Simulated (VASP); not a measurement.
A run of VASP 6.6.1 is set up as follows.

Contents of INCAR:

```
PREC = Accurate ; ENCUT = 520
EDIFF = 1E-6 ; ISMEAR = -1
SIGMA = 0.1 ; LREAL = F
LASPH = T ; NELM = 100
ALGO = Fast ; ISIF = 2
LWAVE = F ; LCHARG = F
GGA = PS ; NBANDS = 66
```

File KPOINTS:

```
regular mesh
0
Gamma
  5 5 2
```

POSCAR

```
Ba2CeCu3O7
1.0
    3.8959998900      0.0000000000      0.0000000000
    0.0000000000      3.9526690100      0.0000000000
    0.0000000000      0.0000000000     11.8741993600
Cu O Ce Ba
3 7 1 2
Direct
    0.0000000000      0.0000000000      0.0000000000
    0.0000000000      0.0000000000      0.3500000000
    0.0000000000      0.0000000000      0.6500000000
    0.0000000000      0.5000000000      0.0000000000
    0.5000000000      0.0000000000      0.3610000000
    0.5000000000      0.0000000000      0.6390000000
    0.0000000000      0.5000000000      0.3570000000
    0.0000000000      0.5000000000      0.6430000000
    0.0000000000      0.0000000000      0.1660000000
    0.0000000000      0.0000000000      0.8340000000
    0.5000000000      0.5000000000      0.5000000000
    0.5000000000      0.5000000000      0.1824000000
    0.5000000000      0.5000000000      0.8176000000
```

Potentials or basis: VASP PAW PBE potentials, release 64 (Cu, O, Ce, Ba_sv).

Command:

```bash
$ cat potpaw_PBE.64/Cu/POTCAR potpaw_PBE.64/O/POTCAR potpaw_PBE.64/Ce/POTCAR potpaw_PBE.64/Ba_sv/POTCAR > POTCAR
$ mpirun -np 1 vasp_std > vasp.out
```

Question: Estimate the pressure.

Answer: -7.8 GPa.

Question: What does it give for the band gap on the k mesh?

Answer: Zero (an odd number of electrons rules out a gap without spin polarisation).

Question: What does it give for the largest force?

Answer: 1.965 eV/Å.

Stress tensor (GPa, compression positive):
```
 -4.84   0.00   0.00
  0.00  -6.17   0.00
  0.00   0.00 -12.29
```

Caveat: the cell stands under tension; the PAW data sets were made with another functional, which shifts forces and pressure a little; spin-orbit coupling is left out, which moves the levels of the heavy elements; an odd number of electrons without spin polarisation forces a metal; a magnetic or distorted state may lie lower; the run has no spin polarisation; semilocal functionals describe open f shells poorly, which spoils levels, moments and volumes. With open d or f shells a metallic result of PBEsol can be an artefact of self-interaction; +U or a hybrid may open a gap.

Cost: the PBEsol single point behind this (13 atoms in its input) took 12 min of wall time on one MPI rank of Intel Xeon 6975P-C (Granite Rapids). The host was shared, so the time is rough.
